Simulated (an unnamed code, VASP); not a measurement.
# Al2Cu: VASP beside the unnamed code

File INCAR:

```
  PREC = Accurate
  ENCUT = 520
  EDIFF = 1E-7
  ISMEAR = 0
  SIGMA = 0.15
  LREAL = F
  LASPH = T
  NELM = 100
  ALGO = Fast
  ISIF = 2
  LWAVE = F
  LCHARG = T
  GGA = PS
  LELF = T
  LVHAR = T
  NBANDS = 16
```

Contents of KPOINTS:

```
regular mesh
0
Gamma
  12 12 16
```

File POSCAR:

```
Al2Cu
1.0
    4.0841721988      0.0000000000     -0.0408417220
    0.0000000000      4.0841721988      0.0000000000
   -0.0284639475      0.0000000000      2.8463947459
Al Cu
2 1
Direct
    0.5000000000      0.0000000000      0.5000000000
    0.0000000000      0.5000000000      0.5000000000
    0.0000000000      0.0000000000      0.0000000000
```

Input for the unnamed code:

```yaml
crystal:
  lattice:
    - [4.0841721988, 0.0, -0.040841722]
    - [0.0, 4.0841721988, 0.0]
    - [-0.0284639475, 0.0, 2.8463947459]
  atoms:
    - { symbol: Al, position: [0.5, 0.0, 0.5] }
    - { symbol: Al, position: [0.0, 0.5, 0.5] }
    - { symbol: Cu, position: [0.0, 0.0, 0.0] }
basis:
  ecutwfc: 420
kpoints:
  mp_grid: { grid: [12, 12, 16] }
hamiltonian:
  xc: pbesol
scf:
  occupations: { method: gaussian, width: 0.15 }
output:
  forces: true
  stress: true
  eigenvalues: true
```

Change from the starting cell: strain -0.0200 x Voigt [0, 0, 0, 0, 1, 0], atoms carried along.

Alike in both runs: task single point; functional PBEsol; k mesh 12 × 12 × 16; occupations gaussian, width 0.15 eV; no spin polarisation.

|  | VASP | unnamed code |
| --- | --- | --- |
| version | VASP 6.6.1 | unnamed code |
| potentials or method | VASP PAW PBE potentials, release 64 (Al, Cu) | scalar-relativistic, plane waves, PAW |
| plane-wave cutoff (eV) | 520 | 420 |
| valence electrons in the cell | 17 | 25 |

```tsv
	VASP	unnamed code	unnamed code less VASP
gap on the k mesh at the Fermi level (eV)	none	none	-
pressure (GPa)	0.2	0.1	-0.08
traceless stress, the component that is largest in VASP (GPa)	1.22	1.20	-0.017
```

VASP's potentials were made for PBE, not for PBEsol. A gap of «none» marks a metal or a gap that the smearing closes. The functional is the same, so the differences come from potentials, cutoffs and numerics. VASP's potentials hold 17 valence electrons a cell and the unnamed code's 25, so a difference there can come from the potentials and not from the codes.

Time and hardware:

|  | VASP | unnamed code |
| --- | --- | --- |
| wall time | not given | 27 s |
| run on | 1 core | 1 thread |
| processor | Intel Xeon 8259CL | Arm Neoverse V2 |
| launch command | `mpirun -np 1 vasp_std > vasp.out` | `dft run input.yaml --threads 1 --pin off --max-ram 2560MiB --backend cpu --events-out ev --progress --plain --runs-dir out` |

Each time is that of a single run on a host shared with other jobs, which can slow it. A run may also have computed things that aren't shown. The unnamed code was a development build.
